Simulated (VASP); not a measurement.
Input of a VASP 6.6.1 run:

Contents of INCAR:

```
SYSTEM = Si11N16
  ALGO = Normal
  EDIFF = 1E-6
  ENCUT = 520
  GGA = PE
  GGA_COMPAT = .FALSE.
  ISIF = 2
  ISMEAR = -1
  ISPIN = 2
  LASPH = .TRUE.
  LCHARG = .TRUE.
  LELF = .TRUE.
  LORBIT = 11
  LREAL = .FALSE.
  LVHAR = .TRUE.
  LWAVE = .FALSE.
  MAGMOM = 0 0 0 0 0 0 0 0 0 0 0 0.04 0 0 0 0.01 0.45 0 0 0.01 0.02 0 0.02 0.01 0.14 0.02 0
  NBANDS = 85
  NELECT = 127.0
  NELM = 200
  NUPDOWN = 1.0
  PREC = Accurate
  SIGMA = 0.01
```

Contents of KPOINTS:

```
Automatic mesh
0
Gamma
  1 1 1
  0.25 0.25 0.25
```

File POSCAR:

```
Si11N16
1.0
    7.6633883300      0.0000000000      0.0000000000
   -3.8316941700      6.6366889800      0.0000000000
    0.0000000000      0.0000000000      5.8522780000
Si N
11 16
Direct
    0.2307826054      0.8293142886      0.3675153504
    0.4021374132      0.2257265640     -0.3727936369
    0.8215232767      0.5858499640      0.1285900977
    0.1774692458      0.4010029712      0.3765448258
    0.5876035229      0.7617643399      0.3745912276
    0.7671944582      0.1775856912      0.1273490425
    0.2296148736      0.8289163492      0.8836013942
    0.8213225207      0.5883970172      0.6271779980
    0.1759099224      0.4018139178      0.8694494691
    0.5878174977      0.7627690578      0.8756774712
    0.7634692232      0.1724986666      0.6255813548
    0.3297170749      0.6641720010      0.3759766710
    0.6884012029      0.3396295964      0.1379233864
    0.9666279611      0.6756592050      0.3825471039
    0.2918187799      0.9569512778      0.1254564462
    0.6715607502      0.7027350557      0.1250020932
    0.3334133909      0.3107088499      0.4018971758
    0.0366999981      0.3197067101      0.1229119669
    0.7013846580      0.0247725938      0.3770123361
    0.3294722145      0.6649999741      0.8698841716
    0.6634152377      0.3291023591      0.6318874462
    0.9651938551      0.6720250133      0.8728624990
    0.3015152363      0.9649481872      0.6260801349
    0.6706285093      0.7012670044      0.6255847723
    0.3302121451      0.3105171880      0.8502378048
    0.0211102260      0.3363464834      0.6219419173
    0.7020900745      0.0262090028      0.8750664271
```

Potentials or basis: VASP PAW PBE potentials, release 64 (Si, N).

Command:

```sh
$ cat potpaw_PBE.64/Si/POTCAR potpaw_PBE.64/N/POTCAR > POTCAR
$ mpirun -np 1 vasp_std > vasp.out
```

Predict the largest force.

0.263 eV/Å.

Forces in eV/Å, atoms in the order of the input:
```
Si  -0.080 -0.029 -0.010
Si  -0.051  0.070  0.052
Si   0.005  0.063 -0.062
Si   0.036  0.011 -0.015
Si   0.038 -0.089  0.023
Si   0.117 -0.026 -0.068
Si  -0.015 -0.060  0.084
Si  -0.013 -0.035  0.016
Si  -0.032  0.099 -0.028
Si  -0.011 -0.105  0.007
Si   0.084  0.097 -0.004
N   -0.049 -0.016  0.084
N   -0.047  0.018 -0.197
N    0.040  0.011 -0.127
N    0.023 -0.008 -0.006
N   -0.011 -0.001  0.042
N   -0.126  0.077  0.020
N   -0.100 -0.081  0.148
N   -0.008  0.114  0.015
N   -0.007 -0.035  0.034
N    0.076  0.014 -0.057
N    0.077  0.101  0.079
N    0.009 -0.098 -0.032
N   -0.004  0.013  0.021
N    0.193 -0.079 -0.159
N   -0.113 -0.116  0.119
N   -0.029  0.091  0.023
```

Caveat: the k points lie up to 0.54 Å⁻¹ apart; the cell carries a net charge on a neutralising background, which shifts energy and pressure; the total moment is fixed, so each spin has its own Fermi level and the state may be an excited one.

The PBE single point behind this (27 atoms in its input) took 15 min (wall time) on one MPI rank of Intel Xeon 8259CL. The host was shared with other jobs.
